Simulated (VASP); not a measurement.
# TiSi (rocksalt type) (Fm-3m) in VASP: notebook

Runs on TiSi (rocksalt type). Level: PBEsol. Tasks: single point, relaxation of cell and atoms.

All numbers are computed with VASP 6.6.1; they aren't measurements. Logs are shortened: lines on timing, memory, paths and dates and some standing lists are left out, and cuts for length are marked.

## Step 1: The cell of the first run

The structure is cubic, space group Fm-3m (No. 225). The conventional cell has a = 4.597 Å, b = 4.597 Å, c = 4.597 Å, α = 90.00°, β = 90.00°, γ = 90.00°. Ti (site symmetry m-3m) has 6 Si at 2.30 Å within 3.0 Å. Si (site symmetry m-3m) has 6 Ti at 2.30 Å within 3.0 Å.

## Step 2: Single point, PBEsol (12.15 Å³/atom)

INCAR reads:

```
SYSTEM = TiSi
PREC     = Accurate       ! precision mode
ENCUT    = 500            ! plane-wave cutoff, eV
EDIFF    = 1E-6           ! SCF threshold, eV
ISMEAR   = -1             ! smearing method
SIGMA    = 0.08           ! smearing width, eV
LREAL    = .False.        ! projectors in reciprocal space
LASPH    = .True.         ! aspherical terms in the spheres
NELM     = 120            ! most SCF steps
ALGO     = Normal         ! electronic algorithm
ISIF     = 2              ! what is computed and relaxed
LWAVE    = .False.        ! write WAVECAR
LCHARG   = .False.        ! write CHGCAR
GGA      = PS             ! functional
NBANDS   = 15             ! bands
GGA_COMPAT= .False.
```

KPOINTS reads:

```
regular mesh
0
Gamma
  14 14 14
  0 0 0
```

POSCAR reads:

```
TiSi
1.0
    0.0000000000      2.2986258848      2.2986258848
    2.2986258848      0.0000000000      2.2986258848
    2.2986258848      2.2986258848      0.0000000000
Ti Si
1 1
Direct
    0.0000000000      0.0000000000      0.0000000000
    0.5000000000      0.5000000000      0.5000000000
```

Potentials or basis: VASP PAW PBE potentials, release 64 (Ti_sv, Si).

On the command line:

```sh
cat potpaw_PBE.64/Ti_sv/POTCAR potpaw_PBE.64/Si/POTCAR > POTCAR
mpirun -np 1 vasp_std > vasp.out
```

OUTCAR:

```text
SYSTEM = TiSi
   PREC = Accurate
   ENCUT = 500
   EDIFF = 1E-6
   ISMEAR = -1
   LREAL = .False.
   LASPH = .True.
   NELM = 120
   ISIF = 2
   GGA = PS

 ion  position               nearest neighbor table
   1  0.000  0.000  0.000-   2 2.30   2 2.30   2 2.30   2 2.30   2 2.30   2 2.30
   2  0.500  0.500  0.500-   1 2.30   1 2.30   1 2.30   1 2.30   1 2.30   1 2.30

  LATTYP: Found a face centered cubic cell.
 ALAT       =     4.5972517696

  Lattice vectors:

 A1 = (   0.0000000000,   2.2986258848,   2.2986258848)
 A2 = (   2.2986258848,   0.0000000000,   2.2986258848)
 A3 = (   2.2986258848,   2.2986258848,   0.0000000000)

Analysis of symmetry for initial positions (statically):
=====================================================================
 Subroutine PRICEL returns:
 Original cell was already a primitive cell.

 Routine SETGRP: Setting up the symmetry group for a
 face centered cubic supercell.

 Subroutine GETGRP returns: Found 48 space group operations
 (whereof 48 operations were pure point group operations)
 out of a pool of 48 trial point group operations.

The static configuration has the point symmetry O_h .

Analysis of symmetry for dynamics (positions and initial velocities):
=====================================================================
 Subroutine PRICEL returns:
 Original cell was already a primitive cell.

 Routine SETGRP: Setting up the symmetry group for a
 face centered cubic supercell.

 Subroutine GETGRP returns: Found 48 space group operations
 (whereof 48 operations were pure point group operations)
 out of a pool of 48 trial point group operations.

The dynamic configuration has the point symmetry O_h .

 Subroutine INISYM returns: Found 48 space group operations
 (whereof 48 operations are pure point group operations),
 and found     1 'primitive' translations

----------------------------------------------------------------------------------------

                                     Primitive cell

  volume of cell :      24.2904

  direct lattice vectors                    reciprocal lattice vectors
     0.000000000  2.298625885  2.298625885    -0.217521261  0.217521261  0.217521261
     2.298625885  0.000000000  2.298625885     0.217521261 -0.217521261  0.217521261
     2.298625885  2.298625885  0.000000000     0.217521261  0.217521261 -0.217521261

  length of vectors
     3.250747901  3.250747901  3.250747901     0.376757875  0.376757875  0.376757875

  position of ions in fractional coordinates (direct lattice)
     0.000000000  0.000000000  0.000000000
     0.500000000  0.500000000  0.500000000

  ion indices of the primitive-cell ions
   primitive index   ion index
                 1           1
                 2           2

----------------------------------------------------------------------------------------

 KPOINTS: regular mesh

Automatic generation of k-mesh.
 Grid dimensions read from file:
 generate k-points for:   14   14   14

 Generating k-lattice:

  Cartesian coordinates                     Fractional coordinates (reciprocal lattice)
    -0.015537233  0.015537233  0.015537233     0.071428571  0.000000000  0.000000000
     0.015537233 -0.015537233  0.015537233     0.000000000  0.071428571  0.000000000
     0.015537233  0.015537233 -0.015537233     0.000000000  0.000000000  0.071428571

  Length of vectors
     0.026911277  0.026911277  0.026911277

  Shift w.r.t. Gamma in fractional coordinates (k-lattice)
     0.000000000  0.000000000  0.000000000

 Subroutine IBZKPT returns following result:
 ===========================================

 Found    104 irreducible k-points:

 Following reciprocal coordinates:
            Coordinates               Weight
  0.000000  0.000000  0.000000      1.000000
  0.071429  0.000000  0.000000      8.000000
  0.142857  0.000000  0.000000      8.000000
  0.214286  0.000000  0.000000      8.000000
  0.285714  0.000000  0.000000      8.000000
  0.357143  0.000000  0.000000      8.000000
[... 16 lines left out ...]
  0.214286  0.142857  0.000000     24.000000
  0.285714  0.142857  0.000000     24.000000
 [... further k-points ...]
   k-points           NKPTS =    104   k-points in BZ     NKDIM =    104   number of bands    NBANDS=     15
   number of dos      NEDOS =    301   number of ions     NIONS =      2
   total plane-waves  NPLWV =  13824
   dimension x,y,z NGX =    24 NGY =   24 NGZ =   24
   dimension x,y,z NGXF=    48 NGYF=   48 NGZF=   48
   ions per type =               1   1
   NGX,Y,Z   is equivalent  to a cutoff of  12.27, 12.27, 12.27 a.u.
   NGXF,Y,Z  is equivalent  to a cutoff of  24.55, 24.55, 24.55 a.u.
 SYSTEM =  TiSi
   PREC   = accura    normal or accurate (medium, high low for compatibility)
   ISTART =      0    job   : 0-new  1-cont  2-samecut
   ICHARG =      2    charge: 1-file 2-atom 10-const
   ISPIN  =      1    spin polarized calculation?
   LNONCOLLINEAR =      F non collinear calculations
   LSORBIT =      F    spin-orbit coupling
   LASPH  =      T    aspherical Exc in radial PAW
   ENCUT  =  500.0 eV  36.75 Ry    6.06 a.u.   5.93  5.93  5.93*2*pi/ulx,y,z
   NELM   =    120;   NELMIN=  2; NELMDL= -5     # of ELM steps
   EDIFF  = 0.1E-05   stopping-criterion for ELM
   LREAL  =      F    real-space projection
   EDIFFG = 0.1E-04   stopping-criterion for IOM
   NSW    =      0    number of steps for IOM
   IBRION =     -1    ionic relax: 0-MD 1-quasi-New 2-CG
   NFREE  =      0    steps in history (QN), initial steepest desc. (CG)
   ISIF   =      2    stress and relaxation
   ISYM   =      2    0-nonsym 1-usesym 2-fastsym
   POTIM  = 0.5000    time-step for ionic-motion
   TEBEG  =    0.0;   TEEND  =   0.0 temperature during run
   PSTRESS=    0.0 pullay stress
   NELECT =      16.0000    total number of electrons
   NUPDOWN=      -1.0000    fix difference up-down
   EMIN   =  10.00;   EMAX   =-10.00  energy-range for DOS
   EFERMI =   0.00;   METHOD = LEGACY
   ISMEAR =    -1;   SIGMA  =   0.08  broadening in eV -4-tet -1-fermi 0-gaus
   EFERMI_NEDOS =   21; number of points for ismear=-14 and -15
   IALGO  =     38    algorithm
   IMIX   =      4    mixing-type and parameters
     AMIX     =   0.40;   BMIX     =  1.00
     AMIX_MAG =   1.60;   BMIX_MAG =  1.00
  volume/ion in A,a.u.               =      12.15        81.96
  Fermi-wavevector in a.u.,A,eV,Ry     =   1.424415  2.691754 27.605650  2.028958
  Thomas-Fermi vector in A             =   2.544908
   LORBIT       =      0    0 simple, 1 ext, 2 COOP (PROOUT), +10 PAW based schemes
   GGA     = PS    functional components
   LHFCALC =     F    Hartree Fock is set to
   AEXX    =    0.0000 exact exchange contribution
   IVDW    =     0    specifies the selected vdW correction
   LEPSILON=     F    determine dielectric tensor
   LRPA    =     F    only Hartree local field effects (RPA)
 non-spin polarized calculation
  energy-cutoff  :      500.00
  volume of cell :       24.29
 maximum number of plane-waves:       636
   NGX = 11   NGY = 11   NGZ = 11

 number of electron      15.9999994 magnetization

 Free energy of the ion-electron system (eV)
  ---------------------------------------------------
  ext. energy  EPLUGINS =         0.00000000
  ---------------------------------------------------
  free energy    TOTEN  =       -13.97546547 eV

  energy without entropy =      -13.96461038  energy(sigma->0) =      -13.97003792

 E-fermi :  11.8319     XC(G=0): -12.6451

 val. band max:       11.8188349412   @ k =   0.2143   0.1429   0.0714
 cond. band min:      11.8321464374   @ k =  -0.4286   0.5000   0.0714
 fundamental gap:      0.0133114961
 Fermi energy:        11.8318920180

 k-point     1 :       0.0000    0.0000    0.0000
  band No.  band energies     occupation
      1     -43.8900      2.00000
      2     -20.2609      2.00000
      3     -20.2609      2.00000
      4     -20.2609      2.00000
      5       0.2503      2.00000
      6      11.5142      1.96301
      7      11.5142      1.96301
      8      11.5142      1.96301
      9      12.2439      0.01153
     10      12.2439      0.01153
     11      16.7679      0.00000
     12      16.7679      0.00000
     13      16.7679      0.00000
     14      22.3319      0.00000
     15      25.8996      0.00000

 k-point     2 :       0.0714    0.0000    0.0000
  band No.  band energies     occupation
      1     -43.8878      2.00000
      2     -20.2790      2.00000
      3     -20.2632      2.00000
      4     -20.2632      2.00000
      5       0.3731      2.00000
      6      11.2969      1.99751
      7      11.5352      1.95213
      8      11.5352      1.95213
      9      12.1062      0.06284
     10      12.1062      0.06283
     11      16.6196      0.00000
     12      17.0847      0.00000
     13      17.0847      0.00000
     14      22.3976      0.00000
     15      25.7859      0.00000

 k-point     3 :       0.1429    0.0000    0.0000
  band No.  band energies     occupation
      1     -43.8819      2.00000
      2     -20.3294      2.00000
      3     -20.2694      2.00000
      4     -20.2694      2.00000
      5       0.7349      2.00000
      6      10.6939      2.00000
      7      11.3127      1.99697
      8      11.3127      1.99697
      9      12.1168      0.05526
     10      12.1168      0.05526
     11      16.2739      0.00000
     12      17.8774      0.00000
     13      17.8774      0.00000
     14      22.3091      0.00000
     15      25.3712      0.00000

 k-point     4 :       0.2143    0.0000    0.0000
  band No.  band energies     occupation
      1     -43.8732      2.00000
      2     -20.4014      2.00000
      3     -20.2783      2.00000
      4     -20.2783      2.00000
      5       1.3166      2.00000
      6       9.8135      2.00000
      7      10.8150      1.99999
      8      10.8150      1.99999
      9      12.5024      0.00046
     10      12.5024      0.00046
     11      15.9172      0.00000
     12      18.8846      0.00000
     13      18.8846      0.00000
     14      21.6229      0.00000
     15      24.5660      0.00000
[... 307 lines left out ...]
 k-point    22 :       0.1429    0.1429    0.0000
  band No.  band energies     occupation
      1     -43.8792      2.00000
      2     -20.3275      2.00000
      3     -20.2838      2.00000
      4     -20.2838      2.00000
      5       0.8831      2.00000
      6      10.7372      2.00000
      7      10.9008      1.99998
      8      11.5465      1.94508
      9      11.5465      1.94508
     10      12.4429      0.00096
     11      17.1292      0.00000
     12      17.1292      0.00000
     13      17.9570      0.00000
     14      22.6711      0.00000
     15      25.0515      0.00000

 k-point    23 :       0.2143    0.1429    0.0000
  band No.  band energies     occupation
      1     -43.8728      2.00000
      2     -20.3734      2.00000
      3     -20.2952      2.00000
      4     -20.2924      2.00000
      5       1.2943      2.00000
      6      10.0968      2.00000
      7      10.4667      2.00000
      8      11.4163      1.98898
      9      11.7645      1.39820
     10      12.6548      0.00007
     11      16.8562      0.00000
     12      17.4013      0.00000
     13      18.8208      0.00000
     14      22.6100      0.00000
     15      24.2166      0.00000

 k-point    24 :       0.2857    0.1429    0.0000
  band No.  band energies     occupation
      1     -43.8645      2.00000
      2     -20.4369      2.00000
      3     -20.3065      2.00000
      4     -20.3026      2.00000
      5       1.9038      2.00000
      6       9.3028      2.00000
      7       9.9766      2.00000
      8      11.0284      1.99991
      9      12.1814      0.02501
     10      13.1263      0.00000
     11      16.3953      0.00000
     12      17.8283      0.00000
     13      19.8661      0.00000
     14      22.0955      0.00000
     15      23.0556      0.00000

 [... further k-points ...]
[... 5 lines left out ...]
  --------------------------------------------------------------------------------------
  -------------------------------------------------------------------------------------
  Total        8.5234526      8.5234526      8.5234526      0.0000000      0.0000000      0.0000000
  in kB      562.2005366    562.2005366    562.2005366      0.0000000      0.0000000      0.0000000
  external PRESSURE =     562.2005366 kB  Pullay stress =       0.0000000 kB

 VOLUME and BASIS-vectors are now :
 -----------------------------------------------------------------------------
  energy-cutoff  :      500.00
  volume of cell :       24.29
      direct lattice vectors                 reciprocal lattice vectors
     0.000000000  2.298625885  2.298625885    -0.217521261  0.217521261  0.217521261
     2.298625885  0.000000000  2.298625885     0.217521261 -0.217521261  0.217521261
     2.298625885  2.298625885  0.000000000     0.217521261  0.217521261 -0.217521261

 POSITION                                       TOTAL-FORCE (eV/Angst)
 -----------------------------------------------------------------------------------
      0.00000      0.00000      0.00000        -0.000000      0.000000      0.000000
      2.29863      2.29863      2.29863         0.000000      0.000000      0.000000
 -----------------------------------------------------------------------------------
    total drift:                                0.000000     -0.000000     -0.000000

  FREE ENERGIE OF THE ION-ELECTRON SYSTEM (eV)
  ---------------------------------------------------
  free  energy   TOTEN  =       -13.9754654698 eV

  energy  without entropy=      -13.9646103774  energy(sigma->0) =      -13.97003792
```

It took 26 s on 1 thread of Intel Xeon 8259CL, shared host; peak memory 0.16 GiB.

Results:

| Item | Value |
| --- | --- |
| Free energy | -13.9755 eV |
| Pressure | 56.2 GPa |
| Band gap on the k mesh | zero (bands 8 and 9 overlap by 1.47 eV) |

Levels at points of the mesh, in eV from the Fermi level:
```
           k point  band 4  band 5  band 6  band 7  band 8  band 9  band 10  band 11  band 12  band 13
(0.00, 0.00, 0.00)  -32.09  -11.58   -0.32   -0.32   -0.32    0.41     0.41     4.94     4.94     4.94
(0.50, 0.00, 0.00)  -32.14   -6.98   -6.21   -2.19   -2.19    2.56     2.56     3.96     6.44     8.61
(0.50, 0.50, 0.00)  -32.21   -7.89   -3.86   -2.85    1.18    1.18     1.57     3.17     3.17     4.56
```

Caveat: the cell stands under pressure; the PAW data sets were made with another functional, which shifts forces and pressure a little.

## Step 3: Single point, PBEsol

This run uses another cell than the first one, of 15.98 Å³/atom.

INCAR reads:

```
SYSTEM = TiSi
ALGO = Normal
EDIFF = 1E-6
ENCUT = 500
GGA = PS
GGA_COMPAT = .FALSE.
ISIF = 2
ISMEAR = -1
LASPH = .TRUE.
LCHARG = .FALSE.
LREAL = .FALSE.
LWAVE = .FALSE.
NBANDS = 15
NELM = 120
PREC = Accurate
SIGMA = 0.08
```

KPOINTS reads:

```
k-points
0
G
  13 13 13
  0 0 0
```

POSCAR reads:

```
TiSi
1.0
    0.0000000000      2.5188197826      2.5188197826
    2.5188197826      0.0000000000      2.5188197826
    2.5188197826      2.5188197826      0.0000000000
Ti Si
1 1
Direct
    0.0000000000      0.0000000000      0.0000000000
    0.5000000000      0.5000000000      0.5000000000
```

Potentials or basis: VASP PAW PBE potentials, release 64 (Ti_sv, Si).

On the command line:

```sh
cat potpaw_PBE.64/Ti_sv/POTCAR potpaw_PBE.64/Si/POTCAR > POTCAR
mpirun -np 1 vasp_std > vasp.out
```

Run time: 62 s. Hardware: 1 thread of Intel Xeon 8259CL, shared host; peak memory 0.18 GiB.

It converged, with:

| Quantity | Value |
| --- | --- |
| Free energy | -15.0664 eV |
| Pressure | 0.1 GPa |
| Band gap on the k mesh | zero (bands 8 and 9 overlap by 0.55 eV) |

Levels at points of the mesh, in eV from the Fermi level:
```
           k point  band 4  band 5  band 6  band 7  band 8  band 9  band 10  band 11  band 12  band 13
(0.00, 0.00, 0.00)  -32.87  -10.32   -0.02   -0.02   -0.02    0.38     0.38     3.48     3.48     3.48
```

Caveat: the PAW data sets were made with another functional, which shifts forces and pressure a little.

## Step 4: Relaxation of cell and atoms, PBEsol

This run uses another cell than the first one, of 16.66 Å³/atom.

INCAR reads:

```
  ALGO = Normal
  EDIFF = 1E-7
  EDIFFG = -0.005
  ENCUT = 500
  GGA = PS
  GGA_COMPAT = False
  IBRION = 2
  ISIF = 3
  ISMEAR = -1
  LASPH = True
  LCHARG = False
  LREAL = False
  LWAVE = False
  NELM = 120
  NELMIN = 4
  NSW = 60
  PREC = Accurate
  SIGMA = 0.08
```

KPOINTS reads:

```
k-points
0
Gamma
  13 13 13
```

POSCAR reads:

```
TiSi
1.0
    0.0000000000      2.5539218996      2.5539218996
    2.5539218996      0.0000000000      2.5539218996
    2.5539218996      2.5539218996      0.0000000000
Ti Si
1 1
Direct
    0.0000000000      0.0000000000      0.0000000000
    0.5000000000      0.5000000000      0.5000000000
```

On the command line:

```sh
cat potpaw_PBE.64/Ti_sv/POTCAR potpaw_PBE.64/Si/POTCAR > POTCAR
mpirun -np 1 vasp_std > vasp.out
```

It took 1.7 min on 1 thread of Intel Xeon 8259CL, shared host; peak memory 0.19 GiB.

Results (log left out):

* Free energy: -15.0668 eV
* Relaxed volume: 16.00 Å³/atom
* Relaxed cell: a = 3.563 Å, b = 3.563 Å, c = 3.563 Å, α = 60.00°, β = 60.00°, γ = 60.00°
* Space group after relaxing (to 0.1 Å): Fm-3m (No. 225)
* Energy gained by relaxing: 9.9 meV/atom
* Ionic steps: 3
* Pressure after relaxing: 0.0 GPa
* Band gap on the k mesh: zero (bands 8 and 9 overlap by 0.55 eV)

Step by step:
```csv
step,energy change (eV),largest force (eV/Å),pressure (GPa),volume (Å³)
1,0.0000,0.0000,-4.64,33.32
2,-0.0088,0.0000,3.87,31.05
3,-0.0198,0.0000,-0.01,31.99
```

Final structure:
```xyz
2
Lattice="0.0000 2.5196 2.5196 2.5196 0.0000 2.5196 2.5196 2.5196 0.0000" Properties=species:S:1:pos:R:3 pbc="T T T"
Ti    0.0000    0.0000    0.0000
Si    2.5196    2.5196    2.5196
```

Levels at points of the mesh, in eV from the Fermi level:
| k point | band 4 | band 5 | band 6 | band 7 | band 8 | band 9 | band 10 | band 11 | band 12 |
| --- | --- | --- | --- | --- | --- | --- | --- | --- | --- |
| (0.00, 0.00, 0.00) | -32.87 | -10.32 | -0.02 | -0.02 | -0.02 | 0.38 | 0.38 | 3.47 | 3.47 |

Caveat: the PAW data sets were made with another functional, which shifts forces and pressure a little.

## Step 5: Summary

```tsv
task	cell	k mesh	gap on the mesh (eV)	pressure (GPa)
single point	a = 3.251 Å, angles 60.0°, 2 atoms	14 × 14 × 14	none	56.2
single point	a = 3.562 Å, angles 60.0°, 2 atoms	13 × 13 × 13	none	0.1
relaxation of cell and atoms	relaxed from a = 3.612 Å, angles 60.0°, 2 atoms	13 × 13 × 13	none	0.0
```

Alike in all rows: level PBEsol; potentials or basis VASP PAW PBE potentials, release 64 (Ti_sv, Si); no spin polarisation; cutoff (eV) 500; smearing fermi-dirac 0.08 eV.

Caveats: the PAW data sets were made with another functional, which shifts forces and pressure a little; the cell stands under pressure (at least some runs).

Total energies depend on the potentials used, so only differences within one code and one set of settings carry meaning.

The gap in the log of VASP goes by the Fermi energy; the results here count the filled bands.